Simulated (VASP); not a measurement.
# Si12O23 (a cell with a defect) in VASP: single point with PBE

Aim: the single point of Si12O23 (a cell with a defect) with PBE.

Everything below comes from runs of VASP 6.6.1. Logs are shortened: lines on timing, memory, paths and dates and some standing lists are left out, and cuts for length are marked.

## 1. The cell of the first run

The cell holds a defect, 35 atoms: a = 7.306 Å, b = 7.306 Å, c = 9.828 Å, α = 70.35°, β = 70.35°, γ = 71.26°.

## 2. Single point, PBE

INCAR reads:

```
PREC     = Accurate       # precision mode
ENCUT    = 520            # plane-wave cutoff, eV
EDIFF    = 1E-6           # SCF threshold, eV
ISMEAR   = 0              # smearing method
SIGMA    = 0.02           # smearing width, eV
LREAL    = Auto         
LASPH    = T              # aspherical terms in the spheres
NELM     = 100            # most SCF steps
ALGO     = Normal         # electronic algorithm
ISIF     = 2              # what is computed and relaxed
LWAVE    = F              # write WAVECAR
LCHARG   = F              # write CHGCAR
GGA      = PE             # functional
NBANDS   = 116            # bands
```

KPOINTS reads:

```
Automatic mesh
0
Gamma
  2 2 2
```

POSCAR reads:

```
Si12O23
1.0
   -2.4570000000      4.2556490000      5.4060000000
    4.9140000000      0.0000000000      5.4060000000
    4.9140000000      8.5112980000      0.0000000000
Si O
12 23
Direct
    0.9184956636      0.4036241704      0.0390991727
    0.5664010993      0.0975276961      0.9521700518
   -0.0403355093      0.0068351280      0.2859780459
    0.9361220933      0.4036233945      0.5312621359
    0.6107134098      0.0850931201      0.4317923686
    0.0020265477     -0.0043458815      0.7688204716
    0.4049818292      0.9131272794      0.2889259227
    0.0592073912      0.6031038338      0.2004367544
    0.5051261012      0.4984746918      0.5143901653
    0.4507691685      0.9029017773      0.7713960157
    0.0728924955      0.5873419559      0.7054215686
    0.4938109500      0.5068527619      0.0126953259
    0.0104286990      0.1828295175      0.1322458050
    0.9712748488      0.5774407137      0.0782700559
    0.2966919075      0.5911178864      0.1329782528
    0.4633328927      0.3237421534      0.9703737292
    0.4876262492      0.9401558865      0.1085291020
    0.1606874801      0.9444768807      0.3484959505
    0.0239538637      0.1770065666      0.6176976534
    0.9997750746      0.5661604865      0.5740382888
    0.3145381820      0.5470254520      0.6521117970
    0.5148780039      0.3077398421      0.4607170113
    0.5578694574      0.9226460162      0.5941284548
    0.2091522041      0.9302869841      0.8181451359
    0.5074802287      0.6869397337      0.3684315424
    0.4805347269      0.0712531557      0.3293847861
    0.9463705019      0.8175776838      0.2381490467
    0.0212966393      0.4233808366      0.3524510179
    0.6951602822      0.4507661493      0.5802121635
    0.5462514906      0.6798084596      0.8604647315
    0.4965379851      0.0722062471      0.8203667655
    0.8110115385      0.0596851434      0.9033696232
    0.9711280742      0.8111102711      0.7281080785
    0.0083683602      0.4215741245      0.8606745435
    0.6780588695      0.4315267816      0.0897136654
```

Potentials or basis: VASP PAW PBE potentials, release 64 (Si, O).

Launch:

```console
cat potpaw_PBE.64/Si/POTCAR potpaw_PBE.64/O/POTCAR > POTCAR
mpirun -np 1 vasp_std > vasp.out
```

OUTCAR:

```text
PREC = Accurate
   ENCUT = 520
   EDIFF = 1E-6
   ISMEAR = 0
   LREAL = Auto
   LASPH = T
   NELM = 100
   ISIF = 2
   GGA = PE

 ion  position               nearest neighbor table
   1  0.918  0.404  0.039-  13 1.62  35 1.62  34 1.63  14 1.63  12 3.03   8 3.05  11 3.06   3 3.10

   2  0.566  0.098  0.952-  16 1.62  31 1.62  17 1.63  32 1.64  10 3.06   6 3.07  12 3.09   7 3.09

   3  0.960  0.007  0.286-  27 1.64  13 1.64  18 1.65   5 2.46   1 3.10   7 3.11   8 3.13
   4  0.936  0.404  0.531-  29 1.61  19 1.62  20 1.62  28 1.63   8 3.03  11 3.05   9 3.05   6 3.12

   5  0.611  0.085  0.432-  22 1.63  26 1.64  23 1.65   3 2.46   7 3.10  10 3.11
   6  0.002  0.996  0.769-  24 1.62  19 1.62  33 1.63  32 1.63   2 3.07  11 3.10   4 3.12  10 3.13

   7  0.405  0.913  0.289-  25 1.62  26 1.63  17 1.63  18 1.64   2 3.09   5 3.10   3 3.11   9 3.13

   8  0.059  0.603  0.200-  15 1.62  27 1.62  14 1.62  28 1.63   4 3.03   1 3.05  12 3.08   3 3.13

   9  0.505  0.498  0.514-  29 1.62  25 1.62  22 1.62  21 1.62   4 3.05  11 3.07   7 3.13
  10  0.451  0.903  0.771-  30 1.62  31 1.63  23 1.63  24 1.63   2 3.06  12 3.07   5 3.11   6 3.13

  11  0.073  0.587  0.705-  21 1.62  33 1.62  20 1.62  34 1.63   4 3.05   1 3.06   9 3.07   6 3.10

  12  0.494  0.507  0.013-  35 1.62  15 1.62  30 1.62  16 1.62   1 3.03  10 3.07   8 3.08   2 3.09

  13  0.010  0.183  0.132-   1 1.62   3 1.64
  14  0.971  0.577  0.078-   8 1.62   1 1.63
  15  0.297  0.591  0.133-  12 1.62   8 1.62
  16  0.463  0.324  0.970-   2 1.62  12 1.62
  17  0.488  0.940  0.109-   2 1.63   7 1.63
  18  0.161  0.944  0.348-   7 1.64   3 1.65
[... 15 lines left out ...]
  34  0.008  0.422  0.861-   1 1.63  11 1.63
  35  0.678  0.432  0.090-  12 1.62   1 1.62

  LATTYP: Found a base centered monoclinic cell.
 ALAT       =    11.8763100924
 B/A-ratio  =     0.7166617986
 C/A-ratio  =     0.8275297808
 COS(beta)  =    -0.4137648904

  Lattice vectors:

 A1 = (   2.4570000000,  -4.2556490000,  -5.4060000000)
 A2 = (  -4.9140000000,   0.0000000000,  -5.4060000000)
 A3 = (   4.9140000000,   8.5112980000,   0.0000000000)

Analysis of symmetry for initial positions (statically):
=====================================================================
 Subroutine PRICEL returns:
 Original cell was already a primitive cell.

 Routine SETGRP: Setting up the symmetry group for a
 base centered monoclinic supercell.

 Subroutine GETGRP returns: Found  1 space group operations
 (whereof  1 operations were pure point group operations)
 out of a pool of  4 trial point group operations.

The static configuration has the point symmetry C_1 .

Analysis of symmetry for dynamics (positions and initial velocities):
=====================================================================
 Subroutine PRICEL returns:
 Original cell was already a primitive cell.

 Routine SETGRP: Setting up the symmetry group for a
 base centered monoclinic supercell.

 Subroutine GETGRP returns: Found  1 space group operations
 (whereof  1 operations were pure point group operations)
 out of a pool of  4 trial point group operations.

The dynamic configuration has the point symmetry C_1 .

 Subroutine INISYM returns: Found  1 space group operations
 (whereof  1 operations are pure point group operations),
 and found     1 'primitive' translations

----------------------------------------------------------------------------------------

                                     Primitive cell

  volume of cell :     452.2067

  direct lattice vectors                    reciprocal lattice vectors
    -2.457000000  4.255649000  5.406000000    -0.101750102  0.058745446  0.092489826
     4.914000000  0.000000000  5.406000000     0.101750102 -0.058745446  0.092489826
     4.914000000  8.511298000  0.000000000     0.050875051  0.088118170 -0.046244913

  length of vectors
     7.305630254  7.305630158  9.828000287     0.149527518  0.149527518  0.111766160

  position of ions in fractional coordinates (direct lattice)
     0.918495664  0.403624170  0.039099173
     0.566401099  0.097527696  0.952170052
     0.959664491  0.006835128  0.285978046
     0.936122093  0.403623395  0.531262136
     0.610713410  0.085093120  0.431792369
     0.002026548  0.995654118  0.768820472
[... 27 lines left out ...]
     0.008368360  0.421574124  0.860674543
     0.678058869  0.431526782  0.089713665

  ion indices of the primitive-cell ions
   primitive index   ion index
                 1           1
                 2           2
                 3           3
                 4           4
                 5           5
                 6           6
[... 27 lines left out ...]
                34          34
                35          35

----------------------------------------------------------------------------------------

 KPOINTS: Automatic mesh

Automatic generation of k-mesh.
 Grid dimensions read from file:
 generate k-points for:    2    2    2

 Generating k-lattice:

  Cartesian coordinates                     Fractional coordinates (reciprocal lattice)
    -0.050875051  0.029372723  0.046244913     0.500000000  0.000000000 -0.000000000
     0.050875051 -0.029372723  0.046244913     0.000000000  0.500000000  0.000000000
     0.025437525  0.044059085 -0.023122457    -0.000000000  0.000000000  0.500000000

  Length of vectors
     0.074763759  0.074763759  0.055883080

  Shift w.r.t. Gamma in fractional coordinates (k-lattice)
     0.000000000  0.000000000  0.000000000

 Subroutine IBZKPT returns following result:
 ===========================================

 Found      8 irreducible k-points:

 Following reciprocal coordinates:
            Coordinates               Weight
  0.000000  0.000000  0.000000      1.000000
  0.500000  0.000000  0.000000      1.000000
  0.000000  0.500000 -0.000000      1.000000
  0.500000  0.500000  0.000000      1.000000
  0.000000 -0.000000  0.500000      1.000000
  0.500000 -0.000000  0.500000      1.000000
  0.000000  0.500000  0.500000      1.000000
  0.500000  0.500000  0.500000      1.000000
   k-points           NKPTS =      8   k-points in BZ     NKDIM =      8   number of bands    NBANDS=    116
   number of dos      NEDOS =    301   number of ions     NIONS =     35
   total plane-waves  NPLWV = 233280
   dimension x,y,z NGX =    54 NGY =   54 NGZ =   80
   dimension x,y,z NGXF=   108 NGYF=  108 NGZF=  160
   ions per type =              12  23
   NGX,Y,Z   is equivalent  to a cutoff of  12.29, 12.29, 13.53 a.u.
   NGXF,Y,Z  is equivalent  to a cutoff of  24.58, 24.58, 27.06 a.u.
 SYSTEM =  unknown system
   PREC   = accura    normal or accurate (medium, high low for compatibility)
   ISTART =      0    job   : 0-new  1-cont  2-samecut
   ICHARG =      2    charge: 1-file 2-atom 10-const
   ISPIN  =      1    spin polarized calculation?
   LNONCOLLINEAR =      F non collinear calculations
   LSORBIT =      F    spin-orbit coupling
   LASPH  =      T    aspherical Exc in radial PAW
   ENCUT  =  520.0 eV  38.22 Ry    6.18 a.u.  13.58 13.58 18.27*2*pi/ulx,y,z
   NELM   =    100;   NELMIN=  2; NELMDL= -5     # of ELM steps
   EDIFF  = 0.1E-05   stopping-criterion for ELM
   LREAL  =      T    real-space projection
   EDIFFG = 0.1E-04   stopping-criterion for IOM
   NSW    =      0    number of steps for IOM
   IBRION =     -1    ionic relax: 0-MD 1-quasi-New 2-CG
   NFREE  =      0    steps in history (QN), initial steepest desc. (CG)
   ISIF   =      2    stress and relaxation
   ISYM   =      2    0-nonsym 1-usesym 2-fastsym
   POTIM  = 0.5000    time-step for ionic-motion
   TEBEG  =    0.0;   TEEND  =   0.0 temperature during run
   PSTRESS=    0.0 pullay stress
   NELECT =     186.0000    total number of electrons
   NUPDOWN=      -1.0000    fix difference up-down
   EMIN   =  10.00;   EMAX   =-10.00  energy-range for DOS
   EFERMI =   0.00;   METHOD = LEGACY
   ISMEAR =     0;   SIGMA  =   0.02  broadening in eV -4-tet -1-fermi 0-gaus
   EFERMI_NEDOS =   21; number of points for ismear=-14 and -15
   IALGO  =     38    algorithm
   IMIX   =      4    mixing-type and parameters
     AMIX     =   0.40;   BMIX     =  1.00
     AMIX_MAG =   1.60;   BMIX_MAG =  1.00
  volume/ion in A,a.u.               =      12.92        87.19
  Fermi-wavevector in a.u.,A,eV,Ry     =   1.217494  2.300730 20.167801  1.482292
  Thomas-Fermi vector in A             =   2.352812
   LORBIT       =      0    0 simple, 1 ext, 2 COOP (PROOUT), +10 PAW based schemes
   GGA     = PE    functional components
   LHFCALC =     F    Hartree Fock is set to
   AEXX    =    0.0000 exact exchange contribution
   IVDW    =     0    specifies the selected vdW correction
   LEPSILON=     F    determine dielectric tensor
   LRPA    =     F    only Hartree local field effects (RPA)
 non-spin polarized calculation
 Gauss-broadening in eV      SIGMA  =   0.02
  energy-cutoff  :      520.00
  volume of cell :      452.21
 maximum number of plane-waves:     12202
   NGX = 27   NGY = 27   NGZ = 37

 number of electron     185.9999999 magnetization

 Free energy of the ion-electron system (eV)
  ---------------------------------------------------
  ext. energy  EPLUGINS =         0.00000000
  ---------------------------------------------------
  free energy    TOTEN  =      -274.23467606 eV

  energy without entropy =     -274.23467606  energy(sigma->0) =     -274.23467606

 E-fermi :   1.6291     XC(G=0):  -9.1514

 val. band max:        1.4512755102   @ k =   0.5000   0.5000   0.0000
 cond. band min:       7.1020481973   @ k =   0.0000   0.0000   0.0000
 fundamental gap:      5.6507726871
 Fermi energy:         1.6291273283

 k-point     1 :       0.0000    0.0000    0.0000
  band No.  band energies     occupation
      1     -18.2486      2.00000
      2     -17.7888      2.00000
      3     -17.7313      2.00000
      4     -17.5766      2.00000
      5     -17.3581      2.00000
      6     -17.2386      2.00000
[... 97 lines left out ...]
    104      10.3381      0.00000
    105      10.4449      0.00000

 k-point     2 :       0.5000    0.0000    0.0000
  band No.  band energies     occupation
      1     -18.0309      2.00000
      2     -17.9341      2.00000
      3     -17.7420      2.00000
      4     -17.6586      2.00000
      5     -17.3269      2.00000
      6     -17.2947      2.00000
[... 745 lines left out ...]
    104      10.2607      0.00000
    105      10.3211      0.00000
 [bands above 105 left out]

------------------------ aborting loop because EDIFF is reached ----------------------------------------

  FORCE on cell =-STRESS in cart. coord.  units (eV):
  Direction    XX          YY          ZZ          XY          YZ          ZX
  --------------------------------------------------------------------------------------
  -------------------------------------------------------------------------------------
  Total        1.4750735      7.8771370      4.7005932     -1.4932090      1.2650233      4.3380678
  in kB        5.2262147     27.9088534     16.6542956     -5.2904691      4.4820028     15.3698606
  external PRESSURE =      16.5964546 kB  Pullay stress =       0.0000000 kB

 VOLUME and BASIS-vectors are now :
 -----------------------------------------------------------------------------
  energy-cutoff  :      520.00
  volume of cell :      452.21
      direct lattice vectors                 reciprocal lattice vectors
    -2.457000000  4.255649000  5.406000000    -0.101750102  0.058745446  0.092489826
     4.914000000  0.000000000  5.406000000     0.101750102 -0.058745446  0.092489826
     4.914000000  8.511298000  0.000000000     0.050875051  0.088118170 -0.046244913

 POSITION                                       TOTAL-FORCE (eV/Angst)
 -----------------------------------------------------------------------------------
     -0.08120      4.24158      7.14738        -0.014367      0.007620     -0.000884
      3.76657     10.51461      3.58920         0.010285     -0.012460     -0.001518
     -0.91901      6.51804      5.22490         0.043678      0.003079     -0.035679
      2.29398      8.50554      7.24266        -0.016138      0.004277     -0.000695
      1.03945      6.27410      3.76153        -0.030968     -0.012640      0.032238
      8.66565      6.55228      5.39346         0.000474      0.011848      0.005345
[... 27 lines left out ...]
      6.28041      7.36107      2.32427         0.010369     -0.006269      0.004230
      0.89538      3.64916      5.99842        -0.010587     -0.001256      0.001818
 -----------------------------------------------------------------------------------
    total drift:                                0.007200      0.009821      0.000678

  FREE ENERGIE OF THE ION-ELECTRON SYSTEM (eV)
  ---------------------------------------------------
  free  energy   TOTEN  =      -274.2346760585 eV

  energy  without entropy=     -274.2346760585  energy(sigma->0) =     -274.23467606
```

Run time: 14 min. Hardware: 1 thread of Intel Xeon (Emerald Rapids), shared host; peak memory 0.64 GiB.

Results:

| Quantity | Value |
| --- | --- |
| Free energy | -274.2347 eV |
| Pressure | 1.7 GPa |
| Largest force | 0.056 eV/Å |
| Band gap on the k mesh | 5.65 eV |

Forces in eV/Å, atoms in the order of the input:
```
Si  -0.014  0.008 -0.001
Si   0.010 -0.012 -0.002
Si   0.044  0.003 -0.036
Si  -0.016  0.004 -0.001
Si  -0.031 -0.013  0.032
Si   0.000  0.012  0.005
Si  -0.008  0.000 -0.004
Si   0.011 -0.015  0.010
Si  -0.002  0.003 -0.006
Si  -0.014 -0.008 -0.001
Si   0.008 -0.013  0.003
Si   0.012  0.009 -0.001
O    0.008 -0.004 -0.001
O   -0.010  0.004 -0.004
O   -0.005 -0.011 -0.006
O   -0.002  0.013  0.006
O    0.006 -0.004  0.010
O   -0.006  0.002  0.004
O    0.016  0.009 -0.006
O   -0.009  0.003 -0.004
O    0.006 -0.010 -0.004
O    0.004  0.017  0.009
O    0.005  0.001  0.002
O   -0.006 -0.007  0.008
O    0.013  0.007 -0.004
O   -0.012 -0.003 -0.009
O   -0.004  0.005  0.005
O    0.000 -0.002 -0.002
O   -0.009 -0.003  0.004
O    0.007  0.005 -0.008
O   -0.007  0.002 -0.005
O    0.004 -0.009 -0.006
O    0.000  0.014  0.006
O    0.010 -0.006  0.004
O   -0.011 -0.001  0.002
```

Stress tensor (GPa, compression positive):
```
 0.52 -0.53  1.54
-0.53  2.79  0.45
 1.54  0.45  1.67
```

Caveat: the k points lie up to 0.47 Å⁻¹ apart.
